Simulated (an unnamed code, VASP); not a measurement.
# CaAlO4 in VASP and in the unnamed code

File INCAR:

```
SYSTEM = CaAlO4
ALGO = Fast
EDIFF = 1E-6
EDIFFG = -0.04
ENCUT = 600
GGA = PE
IBRION = 2
ISIF = 3
ISMEAR = 0
ISPIN = 2
LASPH = .TRUE.
LCHARG = .FALSE.
LORBIT = 11
LREAL = .FALSE.
LWAVE = .FALSE.
MAGMOM = 0 0 1 1 1 1
NELM = 150
NSW = 90
PREC = Accurate
SIGMA = 0.1
```

The input KPOINTS:

```
k-points
0
G
  4 4 4
  0 0 0
```

File POSCAR:

```
CaAlO4
1.0
    4.3063790800      0.0000000000      0.0000000000
    0.0000000000      4.3063790800      0.0000000000
    0.0000000000      0.0000000000      4.3063790800
Ca Al O
1 1 4
Direct
    0.0000000000      0.0000000000      0.0000000000
    0.5000000000      0.5000000000      0.5000000000
    0.7495894800      0.7495894800      0.7495894800
    0.2504105200      0.2504105200      0.7495894800
    0.2504105200      0.7495894800      0.2504105200
    0.7495894800      0.2504105200      0.2504105200
```

Input for the unnamed code:

```yaml
crystal:
  lattice:
    - [4.30637908, 0.0, 0.0]
    - [0.0, 4.30637908, 0.0]
    - [0.0, 0.0, 4.30637908]
  atoms:
    - { symbol: Ca, position: [0.0, 0.0, 0.0] }
    - { symbol: Al, position: [0.5, 0.5, 0.5] }
    - { symbol: O, position: [0.74958948, 0.74958948, 0.74958948], spin: 1.0 }
    - { symbol: O, position: [0.25041052, 0.25041052, 0.74958948], spin: 1.0 }
    - { symbol: O, position: [0.25041052, 0.74958948, 0.25041052], spin: 1.0 }
    - { symbol: O, position: [0.74958948, 0.25041052, 0.25041052], spin: 1.0 }
basis:
  ecutwfc: 420
kpoints:
  mp_grid: { grid: [4, 4, 4] }
hamiltonian:
  xc: pbe
scf:
  occupations: { method: gaussian, width: 0.1 }
  lower_state_search: "off"
output:
  forces: true
  stress: true
  eigenvalues: true
  populations: true
magnetization:
  spin_polarized: true
relax:
  adjacent_minimum: "off"
  f_tol: 0.04
  max_steps: 70
  cell: { stress_tol: 0.4 }
```

Alike in both runs: task relaxation of cell and atoms; functional PBE; k mesh 4 × 4 × 4; occupations gaussian, width 0.1 eV; collinear spin.

|  | VASP | unnamed code |
| --- | --- | --- |
| version | VASP 6.6.1 | unnamed code |
| potentials or method | VASP PAW PBE potentials, release 64 (Ca_sv, Al, O), cutoff 600 eV | scalar-relativistic, plane waves, PAW |
| valence electrons in the cell | 37 | 37 |

|  | VASP | unnamed code | unnamed code less VASP |
| --- | --- | --- | --- |
| gap on the k mesh at the Fermi level, each at its own relaxed structure (eV) | none | none | - |
| net moment per atom (μB) | 0.50 | 0.50 | 0.000 |
| relaxed volume (Å³/atom) | 16.49 | 16.43 | -0.055 |
| relaxed length of the cell vector where the two differ most in proportion (Å) | 4.625 | 4.620 | -0.0051 |

A gap of «none» marks a metal or a gap that the smearing closes.

The k mesh is coarse, so the values compare programs but aren't converged. Noted on VASP's run: the volume moved by over 15 %.

Cost of the runs:

- unnamed code: 26 s of wall time on 1 thread of an Intel Xeon 6975P-C (Granite Rapids), started by `dft run input.yaml --threads 1 --pin off --max-ram 2560MiB --backend cpu --events-out ev --progress --plain --runs-dir out`.

Each time is that of a single run on a host shared with other jobs, which can slow it. The unnamed code's time covers its whole relaxation, of 9 steps. The unnamed code was a development build.
